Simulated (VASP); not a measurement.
# SnTe3 (Fm-3m) in VASP: further runs

Runs on SnTe3. Level: r2SCAN. Tasks: single point.

Program: VASP 6.6.1. These are calculated values, not measurements. Logs are shortened: lines on timing, memory, paths and dates and some standing lists are left out, and cuts for length are marked.

## Step 1: The cell of the first run

The structure is cubic, space group Fm-3m (No. 225). Conventional cell: a = 7.763 Å, b = 7.763 Å, c = 7.763 Å, α = 90.00°, β = 90.00°, γ = 90.00°. Sn (site symmetry m-3m) has 14 Te at 3.36 to 3.88 Å within 4.4 Å. Te (site symmetry m-3m) has 8 Te at 3.36 Å and 6 Sn at 3.88 Å within 4.4 Å. Within 4.4 Å of Te (site symmetry -43m) lie 4 Sn at 3.36 Å and 10 Te at 3.36 to 3.88 Å.

## Step 2: Single point, r2SCAN

The input, POSCAR:

```
SnTe3
1.0
    0.0000000000      3.8814452941      3.8814452941
    3.8814452941      0.0000000000      3.8814452941
    3.8814452941      3.8814452941      0.0000000000
Sn Te
1 3
Direct
    0.0000000000      0.0000000000      0.0000000000
    0.5000000000      0.5000000000      0.5000000000
    0.2500000000      0.2500000000      0.2500000000
    0.7500000000      0.7500000000      0.7500000000
```

The input, INCAR.step1:

```
ALGO = Normal ; EDIFF = 1E-5
ENCUT = 550 ; GGA = PE
GGA_COMPAT = False ; ISMEAR = -1
LASPH = True ; LCHARG = False
LREAL = False ; LWAVE = True
NBANDS = 24 ; NELM = 120
PREC = Accurate ; SIGMA = 0.02
```

The input, INCAR.step2:

```
ALGO = Normal ; EDIFF = 1E-6
ENCUT = 550 ; GGA_COMPAT = False
ISIF = 2 ; ISMEAR = -1
ISTART = 1 ; LASPH = True
LCHARG = False ; LMIXTAU = True
LREAL = False ; LWAVE = False
METAGGA = R2SCAN ; NBANDS = 24
NELM = 120 ; PREC = Accurate
SIGMA = 0.02
```

The input, KPOINTS:

```
k-points
0
Gamma
  5 5 5
```

Potentials or basis: VASP PAW PBE potentials, release 64 (Sn_d, Te).

Started as:

```
$ cat potpaw_PBE.64/Sn_d/POTCAR potpaw_PBE.64/Te/POTCAR > POTCAR
$ cp INCAR.step1 INCAR
$ mpirun -np 1 vasp_std > vasp.out
$ cp INCAR.step2 INCAR
$ mpirun -np 1 vasp_std > vasp.out
```

OUTCAR:

```text
EDIFF = 1E-6
   ENCUT = 550
   ISIF = 2
   ISMEAR = -1
   ISTART = 1
   LASPH = True
   LREAL = False
   METAGGA = R2SCAN
   NELM = 120
   PREC = Accurate

 ion  position               nearest neighbor table
   1  0.000  0.000  0.000-   4 3.36   4 3.36   4 3.36   3 3.36   4 3.36   3 3.36   3 3.36   3 3.36

   2  0.500  0.500  0.500-   3 3.36   3 3.36   3 3.36   3 3.36   4 3.36   4 3.36   4 3.36   4 3.36

   3  0.250  0.250  0.250-   1 3.36   1 3.36   1 3.36   1 3.36   2 3.36   2 3.36   2 3.36   2 3.36

   4  0.750  0.750  0.750-   2 3.36   2 3.36   2 3.36   1 3.36   2 3.36   1 3.36   1 3.36   1 3.36

  LATTYP: Found a face centered cubic cell.
 ALAT       =     7.7628905882

  Lattice vectors:

 A1 = (   0.0000000000,   3.8814452941,   3.8814452941)
 A2 = (   3.8814452941,   0.0000000000,   3.8814452941)
 A3 = (   3.8814452941,   3.8814452941,   0.0000000000)

Analysis of symmetry for initial positions (statically):
=====================================================================
 Subroutine PRICEL returns:
 Original cell was already a primitive cell.

 Routine SETGRP: Setting up the symmetry group for a
 face centered cubic supercell.

 Subroutine GETGRP returns: Found 48 space group operations
 (whereof 48 operations were pure point group operations)
 out of a pool of 48 trial point group operations.

The static configuration has the point symmetry O_h .

Analysis of symmetry for dynamics (positions and initial velocities):
=====================================================================
 Subroutine PRICEL returns:
 Original cell was already a primitive cell.

 Routine SETGRP: Setting up the symmetry group for a
 face centered cubic supercell.

 Subroutine GETGRP returns: Found 48 space group operations
 (whereof 48 operations were pure point group operations)
 out of a pool of 48 trial point group operations.

The dynamic configuration has the point symmetry O_h .

 Subroutine INISYM returns: Found 48 space group operations
 (whereof 48 operations are pure point group operations),
 and found     1 'primitive' translations

----------------------------------------------------------------------------------------

                                     Primitive cell

  volume of cell :     116.9527

  direct lattice vectors                    reciprocal lattice vectors
     0.000000000  3.881445294  3.881445294    -0.128817995  0.128817995  0.128817995
     3.881445294  0.000000000  3.881445294     0.128817995 -0.128817995  0.128817995
     3.881445294  3.881445294  0.000000000     0.128817995  0.128817995 -0.128817995

  length of vectors
     5.489192577  5.489192577  5.489192577     0.223119312  0.223119312  0.223119312

  position of ions in fractional coordinates (direct lattice)
     0.000000000  0.000000000  0.000000000
     0.500000000  0.500000000  0.500000000
     0.250000000  0.250000000  0.250000000
     0.750000000  0.750000000  0.750000000

  ion indices of the primitive-cell ions
   primitive index   ion index
                 1           1
                 2           2
                 3           3
                 4           4

----------------------------------------------------------------------------------------

 KPOINTS: k-points

Automatic generation of k-mesh.
 Grid dimensions read from file:
 generate k-points for:    5    5    5

 Generating k-lattice:

  Cartesian coordinates                     Fractional coordinates (reciprocal lattice)
    -0.025763599  0.025763599  0.025763599     0.200000000  0.000000000  0.000000000
     0.025763599 -0.025763599  0.025763599     0.000000000  0.200000000  0.000000000
     0.025763599  0.025763599 -0.025763599     0.000000000  0.000000000  0.200000000

  Length of vectors
     0.044623862  0.044623862  0.044623862

  Shift w.r.t. Gamma in fractional coordinates (k-lattice)
     0.000000000  0.000000000  0.000000000

 Subroutine IBZKPT returns following result:
 ===========================================

 Found     10 irreducible k-points:

 Following reciprocal coordinates:
            Coordinates               Weight
  0.000000  0.000000  0.000000      1.000000
  0.200000  0.000000  0.000000      8.000000
  0.400000  0.000000  0.000000      8.000000
  0.200000  0.200000  0.000000      6.000000
  0.400000  0.200000  0.000000     24.000000
 -0.400000  0.200000  0.000000     24.000000
 -0.200000  0.200000  0.000000     12.000000
  0.400000  0.400000  0.000000      6.000000
 -0.400000  0.400000  0.000000     12.000000
 -0.400000  0.400000  0.200000     24.000000
   k-points           NKPTS =     10   k-points in BZ     NKDIM =     10   number of bands    NBANDS=     24
   number of dos      NEDOS =    301   number of ions     NIONS =      4
   total plane-waves  NPLWV =  74088
   dimension x,y,z NGX =    42 NGY =   42 NGZ =   42
   dimension x,y,z NGXF=    84 NGYF=   84 NGZF=   84
   ions per type =               1   3
   NGX,Y,Z   is equivalent  to a cutoff of  12.72, 12.72, 12.72 a.u.
   NGXF,Y,Z  is equivalent  to a cutoff of  25.44, 25.44, 25.44 a.u.
 SYSTEM =  unknown system
   PREC   = accura    normal or accurate (medium, high low for compatibility)
   ISTART =      1    job   : 0-new  1-cont  2-samecut
   ICHARG =      0    charge: 1-file 2-atom 10-const
   ISPIN  =      1    spin polarized calculation?
   LNONCOLLINEAR =      F non collinear calculations
   LSORBIT =      F    spin-orbit coupling
   LASPH  =      T    aspherical Exc in radial PAW
   ENCUT  =  550.0 eV  40.42 Ry    6.36 a.u.  10.50 10.50 10.50*2*pi/ulx,y,z
   NELM   =    120;   NELMIN=  2; NELMDL=  0     # of ELM steps
   EDIFF  = 0.1E-05   stopping-criterion for ELM
   LREAL  =      F    real-space projection
   EDIFFG = 0.1E-04   stopping-criterion for IOM
   NSW    =      0    number of steps for IOM
   IBRION =     -1    ionic relax: 0-MD 1-quasi-New 2-CG
   NFREE  =      0    steps in history (QN), initial steepest desc. (CG)
   ISIF   =      2    stress and relaxation
   ISYM   =      2    0-nonsym 1-usesym 2-fastsym
   POTIM  = 0.5000    time-step for ionic-motion
   TEBEG  =    0.0;   TEEND  =   0.0 temperature during run
   PSTRESS=    0.0 pullay stress
   NELECT =      32.0000    total number of electrons
   NUPDOWN=      -1.0000    fix difference up-down
   EMIN   =  10.00;   EMAX   =-10.00  energy-range for DOS
   EFERMI =   0.00;   METHOD = LEGACY
   ISMEAR =    -1;   SIGMA  =   0.02  broadening in eV -4-tet -1-fermi 0-gaus
   EFERMI_NEDOS =   21; number of points for ismear=-14 and -15
   IALGO  =     38    algorithm
   IMIX   =      4    mixing-type and parameters
     AMIX     =   0.40;   BMIX     =  1.00
     AMIX_MAG =   1.60;   BMIX_MAG =  1.00
  volume/ion in A,a.u.               =      29.24       197.31
  Fermi-wavevector in a.u.,A,eV,Ry     =   1.062808  2.008415 15.368599  1.129560
  Thomas-Fermi vector in A             =   2.198271
   LORBIT       =      0    0 simple, 1 ext, 2 COOP (PROOUT), +10 PAW based schemes
   METAGGA = R2SCAN    functional components
   LHFCALC =     F    Hartree Fock is set to
   AEXX    =    0.0000 exact exchange contribution
   IVDW    =     0    specifies the selected vdW correction
   LEPSILON=     F    determine dielectric tensor
   LRPA    =     F    only Hartree local field effects (RPA)
 non-spin polarized calculation
  energy-cutoff  :      550.00
  volume of cell :      116.95
 maximum number of plane-waves:      3479
 NGX is ok and might be reduce to    42

 number of electron      32.0000002 magnetization

 Free energy of the ion-electron system (eV)
  ---------------------------------------------------
  ext. energy  EPLUGINS =         0.00000000
  ---------------------------------------------------
  free energy    TOTEN  =       -99.85263342 eV

  energy without entropy =      -99.84303066  energy(sigma->0) =      -99.84783204

 E-fermi :   7.1920     XC(G=0): -10.4844

 val. band max:        7.1828332804   @ k =  -0.4000   0.4000   0.2000
 cond. band min:       7.2643895832   @ k =  -0.2000   0.2000   0.0000
 fundamental gap:      0.0815563027
 Fermi energy:         7.1919884484

 k-point     1 :       0.0000    0.0000    0.0000
  band No.  band energies     occupation
      1     -14.9965      2.00000
      2     -14.9965      2.00000
      3     -14.9965      2.00000
      4     -14.9921      2.00000
      5     -14.9921      2.00000
      6      -6.4876      2.00000
[... 16 lines left out ...]
     23      11.6388      0.00000
     24      17.9484      0.00000

 k-point     2 :       0.2000    0.0000    0.0000
  band No.  band energies     occupation
      1     -14.9968      2.00000
      2     -14.9962      2.00000
      3     -14.9962      2.00000
      4     -14.9921      2.00000
      5     -14.9921      2.00000
      6      -6.2300      2.00000
[... 16 lines left out ...]
     23      12.0553      0.00000
     24      17.0184      0.00000

 k-point     3 :       0.4000    0.0000    0.0000
  band No.  band energies     occupation
      1     -14.9975      2.00000
      2     -14.9958      2.00000
      3     -14.9958      2.00000
      4     -14.9921      2.00000
      5     -14.9921      2.00000
      6      -5.5408      2.00000
[... 16 lines left out ...]
     23      14.3469      0.00000
     24      15.2866      0.00000
[... 136 lines left out ...]
 k-point     9 :      -0.4000    0.4000    0.0000
  band No.  band energies     occupation
      1     -14.9982      2.00000
      2     -14.9954      2.00000
      3     -14.9950      2.00000
      4     -14.9927      2.00000
      5     -14.9918      2.00000
      6      -4.5561      2.00000
[... 16 lines left out ...]
     23      14.0265      0.00000
     24      14.4744      0.00000

 k-point    10 :      -0.4000    0.4000    0.2000
  band No.  band energies     occupation
      1     -14.9974      2.00000
      2     -14.9962      2.00000
      3     -14.9950      2.00000
      4     -14.9925      2.00000
      5     -14.9919      2.00000
      6      -4.9469      2.00000
[... 16 lines left out ...]
     23      14.4242      0.00000
     24      14.7785      0.00000

------------------------ aborting loop because EDIFF is reached ----------------------------------------

  FORCE on cell =-STRESS in cart. coord.  units (eV):
  Direction    XX          YY          ZZ          XY          YZ          ZX
  --------------------------------------------------------------------------------------
  -------------------------------------------------------------------------------------
  Total       -0.5373903     -0.5373903     -0.5373903     -0.0000000      0.0000000      0.0000000
  in kB       -7.3619012     -7.3619012     -7.3619012     -0.0000000      0.0000000      0.0000000
  external PRESSURE =      -7.3619012 kB  Pullay stress =       0.0000000 kB

 VOLUME and BASIS-vectors are now :
 -----------------------------------------------------------------------------
  energy-cutoff  :      550.00
  volume of cell :      116.95
      direct lattice vectors                 reciprocal lattice vectors
     0.000000000  3.881445294  3.881445294    -0.128817995  0.128817995  0.128817995
     3.881445294  0.000000000  3.881445294     0.128817995 -0.128817995  0.128817995
     3.881445294  3.881445294  0.000000000     0.128817995  0.128817995 -0.128817995

 POSITION                                       TOTAL-FORCE (eV/Angst)
 -----------------------------------------------------------------------------------
      0.00000      0.00000      0.00000         0.000000     -0.000000     -0.000000
      3.88145      3.88145      3.88145         0.000000     -0.000000     -0.000000
      1.94072      1.94072      1.94072         0.000000      0.000000      0.000000
      5.82217      5.82217      5.82217        -0.000000     -0.000000     -0.000000
 -----------------------------------------------------------------------------------
    total drift:                               -0.000000      0.000000      0.000000

  FREE ENERGIE OF THE ION-ELECTRON SYSTEM (eV)
  ---------------------------------------------------
  free  energy   TOTEN  =       -99.8526334160 eV

  energy  without entropy=      -99.8430306628  energy(sigma->0) =      -99.84783204
```

Wall time 3.6 min (1 thread of AMD EPYC (Zen 3), shared host); peak memory 0.26 GiB.

What came out:

```yaml
Free_energy: -99.8526 eV
Pressure: -0.7 GPa
```

Caveat: this odd mesh misses L, so gap, dielectric constants and Born charges aren't listed; the PAW data sets were made with another functional, which shifts forces and pressure a little; spin-orbit coupling is left out, which moves the levels of the heavy elements.

## Step 3: Single point, r2SCAN

This run uses another cell than the first one, of 28.37 Å³/atom.

The input, POSCAR:

```
SnTe3
1.0
    0.0000000000      3.8428213857      3.8428213857
    3.8428213857      0.0000000000      3.8428213857
    3.8428213857      3.8428213857      0.0000000000
Sn Te
1 3
Direct
    0.0000000000      0.0000000000      0.0000000000
    0.5000000000      0.5000000000      0.5000000000
    0.2500000000      0.2500000000      0.2500000000
    0.7500000000      0.7500000000      0.7500000000
```

The input, INCAR.step1:

```
  ALGO = Normal
  EDIFF = 1E-5
  ENCUT = 550
  GGA = PE
  GGA_COMPAT = False
  ISMEAR = -1
  LASPH = True
  LCHARG = False
  LREAL = False
  LWAVE = True
  NBANDS = 24
  NELM = 120
  PREC = Accurate
  SIGMA = 0.02
```

The input, INCAR.step2:

```
  ALGO = Normal
  EDIFF = 1E-6
  ENCUT = 550
  GGA_COMPAT = False
  ISIF = 2
  ISMEAR = -1
  ISTART = 1
  LASPH = True
  LCHARG = True
  LELF = True
  LMIXTAU = True
  LREAL = False
  LVHAR = True
  LWAVE = False
  METAGGA = R2SCAN
  NBANDS = 24
  NELM = 120
  PREC = Accurate
  SIGMA = 0.02
```

KPOINTS is that of step 2.

Potentials or basis: VASP PAW PBE potentials, release 64 (Sn_d, Te).

Started as:

```
$ cat potpaw_PBE.64/Sn_d/POTCAR potpaw_PBE.64/Te/POTCAR > POTCAR
$ cp INCAR.step1 INCAR
$ mpirun -np 1 vasp_std > vasp.out
$ cp INCAR.step2 INCAR
$ mpirun -np 1 vasp_std > vasp.out
```

Wall time 3 min (1 thread of Intel Xeon 8481C, shared host); peak memory 0.29 GiB.

The run converged. Its results:

| Quantity | Value |
| --- | --- |
| Free energy | -99.8529 eV |
| Pressure | 0.6 GPa |

Levels at points of the mesh, in eV from the Fermi level:
```csv
k point,band 14,band 15,band 16,band 17,band 18,band 19
"(0.00, 0.00, 0.00)",-3.29,-3.29,-1.77,-1.77,-1.77,3.73
```

Caveat: this odd mesh misses L, so gap, dielectric constants and Born charges aren't listed; the PAW data sets were made with another functional, which shifts forces and pressure a little; spin-orbit coupling is left out, which moves the levels of the heavy elements.
